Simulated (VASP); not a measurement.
# HO (P4_12_12) in VASP: electric field gradients with r2SCAN

Aim: the electric field gradients of HO with r2SCAN.

Everything below comes from runs of VASP 6.6.1. Logs are shortened: lines on timing, memory, paths and dates and some standing lists are left out, and cuts for length are marked.

**1. The cell of the first run**

It takes space group P4_12_12 (No. 92, tetragonal). The conventional cell has a = 4.060 Å, b = 4.060 Å, c = 8.000 Å, α = 90.00°, β = 90.00°, γ = 90.00°. Within 1.4 Å of H (site symmetry 1) lie 1 O at 1.01 Å. O (site symmetry 1) has 1 H at 1.01 Å within 1.4 Å.

**2. Electric field gradients, r2SCAN**

Input file POSCAR:

```
HO
1.0
    4.0600000000      0.0000000000      0.0000000000
    0.0000000000      4.0600000000      0.0000000000
    0.0000000000      0.0000000000      8.0000000000
H O
8 8
Direct
    0.9314547017      0.3090286492      0.1313115173
    0.1909713508      0.4314547017      0.3813115173
    0.0685452983      0.6909713508      0.6313115173
    0.8090286492      0.5685452983      0.8813115173
    0.4314547017      0.1909713508      0.6186884827
    0.6909713508      0.0685452983      0.3686884827
    0.5685452983      0.8090286492      0.1186884827
    0.3090286492      0.9314547017      0.8686884827
    0.0530220191      0.1890944851      0.2223702164
    0.3109055149      0.5530220191      0.4723702164
    0.9469779809      0.8109055149      0.7223702164
    0.6890944851      0.4469779809      0.9723702164
    0.5530220191      0.3109055149      0.5276297836
    0.8109055149      0.9469779809      0.2776297836
    0.4469779809      0.6890944851      0.0276297836
    0.1890944851      0.0530220191      0.7776297836
```

Input file INCAR.step1:

```
PREC = Accurate
ENCUT = 910
ISMEAR = -1
SIGMA = 0.05
LREAL = Auto
LASPH = True
NELM = 120
NBANDS = 42
GGA = PE
ALGO = Normal
EDIFF = 1E-5
LWAVE = True
LCHARG = False
GGA_COMPAT = False
```

Input file INCAR.step2:

```
PREC = Accurate
ENCUT = 910
EDIFF = 1E-7
ISMEAR = -1
SIGMA = 0.05
LREAL = Auto
LASPH = True
NELM = 120
ALGO = Normal
ISIF = 2
LWAVE = False
LCHARG = False
METAGGA = R2SCAN
LMIXTAU = True
LEFG = True
NBANDS = 42
ISTART = 1
GGA_COMPAT = False
```

Input file KPOINTS:

```
regular mesh
0
Gamma
  8 8 4
```

Potentials or basis: VASP PAW PBE potentials, release 64 (H_h, O_h).

Started as:

```console
$ cat potpaw_PBE.64/H_h/POTCAR potpaw_PBE.64/O_h/POTCAR > POTCAR
$ cp INCAR.step1 INCAR
$ mpirun -np 1 vasp_std > vasp.out
$ cp INCAR.step2 INCAR
$ mpirun -np 1 vasp_std > vasp.out
```

OUTCAR:

```text
PREC = Accurate
   ENCUT = 910
   EDIFF = 1E-7
   ISMEAR = -1
   LREAL = Auto
   LASPH = True
   NELM = 120
   ISIF = 2
   METAGGA = R2SCAN
   ISTART = 1

 ion  position               nearest neighbor table
   1  0.931  0.309  0.131-   9 1.01
   2  0.191  0.431  0.381-  10 1.01
   3  0.069  0.691  0.631-  11 1.01
   4  0.809  0.569  0.881-  12 1.01
   5  0.431  0.191  0.619-  13 1.01
   6  0.691  0.069  0.369-  14 1.01
   7  0.569  0.809  0.119-  15 1.01
   8  0.309  0.931  0.869-  16 1.01
   9  0.053  0.189  0.222-   1 1.01  14 1.46
  10  0.311  0.553  0.472-   2 1.01  13 1.46
  11  0.947  0.811  0.722-   3 1.01  16 1.46
  12  0.689  0.447  0.972-   4 1.01  15 1.46
  13  0.553  0.311  0.528-   5 1.01  10 1.46
  14  0.811  0.947  0.278-   6 1.01   9 1.46
  15  0.447  0.689  0.028-   7 1.01  12 1.46
  16  0.189  0.053  0.778-   8 1.01  11 1.46

  LATTYP: Found a simple tetragonal cell.
 ALAT       =     4.0600000000
 C/A-ratio  =     1.9704433498

  Lattice vectors:

 A1 = (   4.0600000000,   0.0000000000,   0.0000000000)
 A2 = (   0.0000000000,   4.0600000000,   0.0000000000)
 A3 = (   0.0000000000,   0.0000000000,   8.0000000000)

Analysis of symmetry for initial positions (statically):
=====================================================================
 Subroutine PRICEL returns:
 Original cell was already a primitive cell.

 Routine SETGRP: Setting up the symmetry group for a
 simple tetragonal supercell.

 Subroutine GETGRP returns: Found  8 space group operations
 (whereof  2 operations were pure point group operations)
 out of a pool of 16 trial point group operations.

The static configuration has the point symmetry C_2 .
 The point group associated with its full space group is D_4 .

Analysis of symmetry for dynamics (positions and initial velocities):
=====================================================================
 Subroutine PRICEL returns:
 Original cell was already a primitive cell.

 Routine SETGRP: Setting up the symmetry group for a
 simple tetragonal supercell.

 Subroutine GETGRP returns: Found  8 space group operations
 (whereof  2 operations were pure point group operations)
 out of a pool of 16 trial point group operations.

The dynamic configuration has the point symmetry C_2 .
 The point group associated with its full space group is D_4 .

 Subroutine INISYM returns: Found  8 space group operations
 (whereof  2 operations are pure point group operations),
 and found     1 'primitive' translations

----------------------------------------------------------------------------------------

                                     Primitive cell

  volume of cell :     131.8688

  direct lattice vectors                    reciprocal lattice vectors
     4.060000000  0.000000000  0.000000000     0.246305419  0.000000000  0.000000000
     0.000000000  4.060000000  0.000000000     0.000000000  0.246305419  0.000000000
     0.000000000  0.000000000  8.000000000     0.000000000  0.000000000  0.125000000

  length of vectors
     4.060000000  4.060000000  8.000000000     0.246305419  0.246305419  0.125000000

  position of ions in fractional coordinates (direct lattice)
     0.931454702  0.309028649  0.131311517
     0.190971351  0.431454702  0.381311517
     0.068545298  0.690971351  0.631311517
     0.809028649  0.568545298  0.881311517
     0.431454702  0.190971351  0.618688483
     0.690971351  0.068545298  0.368688483
[... 8 lines left out ...]
     0.446977981  0.689094485  0.027629784
     0.189094485  0.053022019  0.777629784

  ion indices of the primitive-cell ions
   primitive index   ion index
                 1           1
                 2           2
                 3           3
                 4           4
                 5           5
                 6           6
[... 8 lines left out ...]
                15          15
                16          16

----------------------------------------------------------------------------------------

 KPOINTS: regular mesh

Automatic generation of k-mesh.
 Grid dimensions read from file:
[... 27 lines left out ...]
  0.125000  0.125000  0.000000      4.000000
[... 16 lines left out ...]
  0.375000  0.125000  0.250000     16.000000
  0.500000  0.125000  0.250000      8.000000
 [... further k-points ...]
   k-points           NKPTS =     45   k-points in BZ     NKDIM =     45   number of bands    NBANDS=     42
   number of dos      NEDOS =    301   number of ions     NIONS =     16
   total plane-waves  NPLWV = 128000
   dimension x,y,z NGX =    40 NGY =   40 NGZ =   80
   dimension x,y,z NGXF=    80 NGYF=   80 NGZF=  160
   ions per type =               8   8
   NGX,Y,Z   is equivalent  to a cutoff of  16.38, 16.38, 16.62 a.u.
   NGXF,Y,Z  is equivalent  to a cutoff of  32.76, 32.76, 33.25 a.u.
 SYSTEM =  unknown system
   PREC   = accura    normal or accurate (medium, high low for compatibility)
   ISTART =      1    job   : 0-new  1-cont  2-samecut
   ICHARG =      0    charge: 1-file 2-atom 10-const
   ISPIN  =      1    spin polarized calculation?
   LNONCOLLINEAR =      F non collinear calculations
   LSORBIT =      F    spin-orbit coupling
   LASPH  =      T    aspherical Exc in radial PAW
   ENCUT  =  910.0 eV  66.88 Ry    8.18 a.u.   9.99  9.99 19.68*2*pi/ulx,y,z
   NELM   =    120;   NELMIN=  2; NELMDL=  0     # of ELM steps
   EDIFF  = 0.1E-06   stopping-criterion for ELM
   LREAL  =      T    real-space projection
   EDIFFG = 0.1E-05   stopping-criterion for IOM
   NSW    =      0    number of steps for IOM
   IBRION =     -1    ionic relax: 0-MD 1-quasi-New 2-CG
   NFREE  =      0    steps in history (QN), initial steepest desc. (CG)
   ISIF   =      2    stress and relaxation
   ISYM   =      2    0-nonsym 1-usesym 2-fastsym
   POTIM  = 0.5000    time-step for ionic-motion
   TEBEG  =    0.0;   TEEND  =   0.0 temperature during run
   PSTRESS=    0.0 pullay stress
   NELECT =      56.0000    total number of electrons
   NUPDOWN=      -1.0000    fix difference up-down
   EMIN   =  10.00;   EMAX   =-10.00  energy-range for DOS
   EFERMI =   0.00;   METHOD = LEGACY
   ISMEAR =    -1;   SIGMA  =   0.05  broadening in eV -4-tet -1-fermi 0-gaus
   EFERMI_NEDOS =   21; number of points for ismear=-14 and -15
   IALGO  =     38    algorithm
   IMIX   =      4    mixing-type and parameters
     AMIX     =   0.40;   BMIX     =  1.00
     AMIX_MAG =   1.60;   BMIX_MAG =  1.00
  volume/ion in A,a.u.               =       8.24        55.62
  Fermi-wavevector in a.u.,A,eV,Ry     =   1.230524  2.325354 20.601803  1.514190
  Thomas-Fermi vector in A             =   2.365369
   LORBIT       =      0    0 simple, 1 ext, 2 COOP (PROOUT), +10 PAW based schemes
   METAGGA = R2SCAN    functional components
   LHFCALC =     F    Hartree Fock is set to
   AEXX    =    0.0000 exact exchange contribution
   IVDW    =     0    specifies the selected vdW correction
   LEPSILON=     F    determine dielectric tensor
   LRPA    =     F    only Hartree local field effects (RPA)
 non-spin polarized calculation
  energy-cutoff  :      910.00
  volume of cell :      131.87
 maximum number of plane-waves:      8276
 NGX is ok and might be reduce to    40
   NGX = 19   NGY = 19   NGZ = 39

 number of electron      55.9999986 magnetization

 Free energy of the ion-electron system (eV)
  ---------------------------------------------------
  ext. energy  EPLUGINS =         0.00000000
  ---------------------------------------------------
  free energy    TOTEN  =       -84.05149537 eV

  energy without entropy =      -84.05149537  energy(sigma->0) =      -84.05149537

 E-fermi :  -0.2853     XC(G=0):  -9.1375

 val. band max:       -1.5090995143   @ k =   0.3750   0.0000   0.0000
 cond. band min:       3.7771134091   @ k =   0.3750   0.0000   0.0000
 fundamental gap:      5.2862129235
 Fermi energy:        -0.2853038208

 k-point     1 :       0.0000    0.0000    0.0000
  band No.  band energies     occupation
      1     -24.6013      2.00000
      2     -24.1800      2.00000
      3     -24.1800      2.00000
      4     -23.7605      2.00000
      5     -18.6137      2.00000
      6     -18.2184      2.00000
[... 1021 lines left out ...]
     39      11.1319      0.00000
     40      11.1319      0.00000

 [... further k-points ...]

 [bands above 40 left out]

------------------------ aborting loop because EDIFF is reached ----------------------------------------

  FORCE on cell =-STRESS in cart. coord.  units (eV):
  Direction    XX          YY          ZZ          XY          YZ          ZX
  --------------------------------------------------------------------------------------
  -------------------------------------------------------------------------------------
  Total       -2.4923395     -2.4923395     -3.6957691      0.0000000      0.0000000      0.0000000
  in kB      -30.2813851    -30.2813851    -44.9027927      0.0000000      0.0000000      0.0000000
  external PRESSURE =     -35.1551876 kB  Pullay stress =       0.0000000 kB

 VOLUME and BASIS-vectors are now :
 -----------------------------------------------------------------------------
  energy-cutoff  :      910.00
  volume of cell :      131.87
      direct lattice vectors                 reciprocal lattice vectors
     4.060000000  0.000000000  0.000000000     0.246305419  0.000000000  0.000000000
     0.000000000  4.060000000  0.000000000     0.000000000  0.246305419  0.000000000
     0.000000000  0.000000000  8.000000000     0.000000000  0.000000000  0.125000000

 POSITION                                       TOTAL-FORCE (eV/Angst)
 -----------------------------------------------------------------------------------
      3.78171      1.25466      1.05049         0.208397     -0.201425      0.275527
      0.77534      1.75171      3.05049         0.201425      0.208397      0.275527
      0.27829      2.80534      5.05049        -0.208397      0.201425      0.275527
      3.28466      2.30829      7.05049        -0.201425     -0.208397      0.275527
      1.75171      0.77534      4.94951         0.208397      0.201425     -0.275527
      2.80534      0.27829      2.94951         0.201425     -0.208397     -0.275527
[... 8 lines left out ...]
      1.81473      2.79772      0.22104         0.317963      0.053139      0.197376
      0.76772      0.21527      6.22104         0.053139     -0.317963      0.197376
 -----------------------------------------------------------------------------------
    total drift:                               -0.000001      0.000001      0.000000

  FREE ENERGIE OF THE ION-ELECTRON SYSTEM (eV)
  ---------------------------------------------------
  free  energy   TOTEN  =       -84.0514953653 eV

  energy  without entropy=      -84.0514953653  energy(sigma->0) =      -84.05149537

 Electric field gradients (V/A^2)
---------------------------------------------------------------------
 ion       V_xx      V_yy      V_zz      V_xy      V_xz      V_yz
---------------------------------------------------------------------
   1      -2.219    -3.656     5.875    -6.844    13.615   -15.339
   2      -3.656    -2.219     5.875     6.844    15.339    13.615
   3      -2.219    -3.656     5.875    -6.844   -13.615    15.339
   4      -3.656    -2.219     5.875     6.844   -15.339   -13.615
   5      -2.219    -3.656     5.875     6.844   -13.615   -15.339
   6      -3.656    -2.219     5.875    -6.844   -15.339    13.615
[... 8 lines left out ...]
  15      42.413    32.835   -75.249  -191.258   -25.018   174.796
  16      32.835    42.413   -75.249   191.258   174.796    25.018
---------------------------------------------------------------------

 Electric field gradients after diagonalization (V/A^2)
 (convention: |V_zz| > |V_xx| > |V_yy|)
----------------------------------------------------------------------
 ion       V_xx      V_yy      V_zz     asymmetry (V_yy - V_xx)/ V_zz
----------------------------------------------------------------------
   1     -15.909    -9.483    25.392       0.253
   2     -15.909    -9.483    25.392       0.253
   3     -15.909    -9.483    25.392       0.253
   4     -15.909    -9.483    25.392       0.253
   5     -15.909    -9.483    25.392       0.253
   6     -15.909    -9.483    25.392       0.253
[... 8 lines left out ...]
  15    -244.413   -42.795   287.208       0.702
  16    -244.413   -42.795   287.208       0.702
----------------------------------------------------------------------

           NMR quadrupolar parameters

 Cq : quadrupolar parameter    Cq=e*Q*V_zz/h
 eta: asymmetry parameters     (V_yy - V_xx)/ V_zz
 Q  : nuclear electric quadrupole moment in mb (millibarn)
----------------------------------------------------------------------
 ion       Cq(MHz)       eta       Q (mb)
----------------------------------------------------------------------
   1       0.061       0.253       1.000
   2       0.061       0.253       1.000
   3       0.061       0.253       1.000
   4       0.061       0.253       1.000
   5       0.061       0.253       1.000
   6       0.061       0.253       1.000
[... 8 lines left out ...]
  15       0.694       0.702       1.000
  16       0.694       0.702       1.000
----------------------------------------------------------------------
```

Run time: 18 min. Hardware: 1 thread of Intel Xeon 6975P-C (Granite Rapids), shared host; peak memory 0.59 GiB.

What came out:

| Item | Value |
| --- | --- |
| Free energy | -84.0515 eV |
| Pressure | -3.5 GPa |
| Largest force | 0.400 eV/Å |
| Band gap on the k mesh | 5.29 eV |
| Largest electric field gradient by atom | H +25.4; O +287.2 V/Å² |

Forces on the atoms (eV/Å):
```
H    0.208 -0.201  0.276
H    0.201  0.208  0.276
H   -0.208  0.201  0.276
H   -0.201 -0.208  0.276
H    0.208  0.201 -0.276
H    0.201 -0.208 -0.276
H   -0.208 -0.201 -0.276
H   -0.201  0.208 -0.276
O   -0.318  0.053 -0.197
O   -0.053 -0.318 -0.197
O    0.318 -0.053 -0.197
O    0.053  0.318 -0.197
O   -0.318 -0.053  0.197
O   -0.053  0.318  0.197
O    0.318  0.053  0.197
O    0.053 -0.318  0.197
```

Levels at points of the mesh, in eV from the valence-band top:
```tsv
k point	band 25	band 26	band 27	band 28	band 29	band 30	band 31	band 32
(0.00, 0.00, 0.00)	-0.36	-0.36	-0.36	-0.04	5.85	5.85	5.99	6.13
(0.50, 0.00, 0.00)	-0.77	-0.77	-0.02	-0.02	5.41	5.41	6.03	6.03
(0.50, 0.50, 0.00)	-0.29	-0.29	-0.24	-0.24	5.83	5.83	5.88	5.88
(0.00, 0.00, 0.50)	-0.48	-0.48	-0.11	-0.11	5.88	5.88	6.01	6.01
(0.50, 0.00, 0.50)	-0.75	-0.75	-0.05	-0.05	5.47	5.47	5.97	5.97
(0.50, 0.50, 0.50)	-0.30	-0.30	-0.30	-0.30	5.85	5.85	5.85	5.85
```

Electric field gradients, principal values (V/Å²):
| atom | least | middle | greatest (by size) |
| --- | --- | --- | --- |
| 1 H | -9.483 | -15.909 | 25.392 |
| 2 H | -9.483 | -15.909 | 25.392 |
| 3 H | -9.483 | -15.909 | 25.392 |
| 4 H | -9.483 | -15.909 | 25.392 |
| 5 H | -9.483 | -15.909 | 25.392 |
| 6 H | -9.483 | -15.909 | 25.392 |
| 7 H | -9.483 | -15.909 | 25.392 |
| 8 H | -9.483 | -15.909 | 25.392 |
| 9 O | -42.795 | -244.413 | 287.208 |
| 10 O | -42.795 | -244.413 | 287.208 |
| 11 O | -42.795 | -244.413 | 287.208 |
| 12 O | -42.795 | -244.413 | 287.208 |
| 13 O | -42.795 | -244.413 | 287.208 |
| 14 O | -42.795 | -244.413 | 287.208 |
| 15 O | -42.795 | -244.413 | 287.208 |
| 16 O | -42.795 | -244.413 | 287.208 |

Caveat: the cell stands under tension; without QUAD_EFG the Cq values of the log hold for a quadrupole moment of 1 mb, not for the nuclei; the PAW data sets were made with another functional, which shifts forces and pressure a little.
